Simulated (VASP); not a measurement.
Input of a VASP 6.6.1 run:

The input INCAR:

```
  ALGO = Normal
  EDIFF = 1E-6
  ENCUT = 560
  GGA = PS
  GGA_COMPAT = False
  ISIF = 2
  ISMEAR = 0
  ISPIN = 2
  LASPH = True
  LCHARG = False
  LMAXMIX = 4
  LORBIT = 11
  LREAL = False
  LWAVE = False
  MAGMOM = 0.2 0.2
  NBANDS = 28
  NELM = 200
  NUPDOWN = 0.4
  PREC = Accurate
  SIGMA = 0.15
```

File KPOINTS:

```
k-points
0
Gamma
  21 21 12
```

POSCAR

```
Ir
1.0
    2.7188340441      0.0000000000      0.0000000000
   -1.3594170221      2.3545793509      0.0000000000
    0.0000000000      0.0000000000      4.4080676386
Ir
2
Direct
    0.6666666667      0.3333333333      0.7500000000
    0.3333333333      0.6666666667      0.2500000000
```

Potentials or basis: VASP PAW PBE potentials, release 64 (Ir_sv_GW).

Launch:

```console
$ cat potpaw_PBE.64/Ir_sv_GW/POTCAR > POTCAR
$ mpirun -np 1 vasp_std > vasp.out
```

(1) Predict the pressure.

## Answers

(1) -1.4 GPa.

Caveat: the PAW data sets were made with another functional, which shifts forces and pressure a little; the total moment is fixed, so each spin has its own Fermi level and the state may be an excited one.

Timing: the PBEsol single point behind this (2 atoms in its input) took 2.8 min of wall time on one MPI rank of Intel Xeon 6975P-C (Granite Rapids). The host was shared, so the time is rough.
